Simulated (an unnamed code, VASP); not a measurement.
# AlGaAs2: VASP beside the unnamed code

The input INCAR:

```
PREC = Accurate ; ENCUT = 520
EDIFF = 1E-6 ; ISMEAR = 0
SIGMA = 0.01 ; LREAL = False
LASPH = True ; NELM = 100
ALGO = Normal ; ISIF = 2
LWAVE = False ; LCHARG = False
GGA = PE ; NBANDS = 21
```

Contents of KPOINTS:

```
Automatic mesh
0
Gamma
  6 6 4
```

Contents of POSCAR:

```
AlGaAs2
1.0
    4.0155116268      0.0000000000      0.0000000000
    0.0000000000      4.0155116268      0.0000000000
    0.0000000000      0.0000000000      5.6623033967
Al As Ga
1 2 1
Direct
    0.0000000000      0.0000000000      0.0000000000
    0.0000000000      0.5000000000      0.2492713590
    0.5000000000      0.0000000000      0.7507286410
    0.5000000000      0.5000000000      0.5000000000
```

Input for the unnamed code:

```yaml
crystal:
  lattice:
    - [4.0155116268, 0.0, 0.0]
    - [0.0, 4.0155116268, 0.0]
    - [0.0, 0.0, 5.6623033967]
  atoms:
    - { symbol: Al, position: [0.0, 0.0, 0.0] }
    - { symbol: As, position: [0.0, 0.5, 0.249271359] }
    - { symbol: Ga, position: [0.5, 0.5, 0.5] }
    - { symbol: As, position: [0.5, 0.0, 0.750728641] }
kpoints:
  mp_grid: { grid: [6, 6, 4] }
  band_path:
    path:
      - [0.0, 0.0, 0.0]
      - [0.0, 0.5, 0.0]
      - [0.5, 0.5, 0.0]
      - [0.0, 0.0, 0.5]
      - [0.0, 0.5, 0.5]
      - [0.5, 0.5, 0.5]
    npoints: 1
hamiltonian:
  xc: pbe
scf:
  occupations: { method: fixed }
  n_extra_bands: 5
output:
  forces: true
  stress: true
  eigenvalues: true
```

Alike in both runs: task single point; functional PBE; k mesh 6 × 6 × 4; no spin polarisation.

|  | VASP | unnamed code |
| --- | --- | --- |
| version | VASP 6.6.1 | unnamed code |
| potentials or method | VASP PAW PBE potentials, release 64 (Al, As, Ga_d) | plane waves, PAW |
| plane-wave cutoff (eV) | 520 | 420 |
| occupations | gaussian, width 0.01 eV | fixed |
| valence electrons in the cell | 26 | 46 |

The unnamed code gave:

| Quantity | Value |
| --- | --- |
| gap on the k mesh at the Fermi level (eV) | 1.07 |
| pressure (GPa) | 2.3 |
| rms of the force components (eV/Å) | 0.022 |

Q: Estimate VASP's values.

A: gap on the k mesh at the Fermi level (eV): 1.07; pressure (GPa): 2.5; rms of the force components (eV/Å): 0.023.

VASP's potentials hold 26 valence electrons a cell and the unnamed code's 46, so a difference there can come from the potentials and not from the codes.

Cost of the runs:

- unnamed code: 8.5 s of wall time on 2 threads of an Arm Neoverse N1, started by `dft run input.yaml --threads 2 --pin off --max-ram 2764MiB --backend cpu --events-out ev --progress --plain --runs-dir out`.

Each run was timed once on a shared host, so it is rough. A time includes anything else that the run computed. The unnamed code was a development build. These times show the scale of the cost.
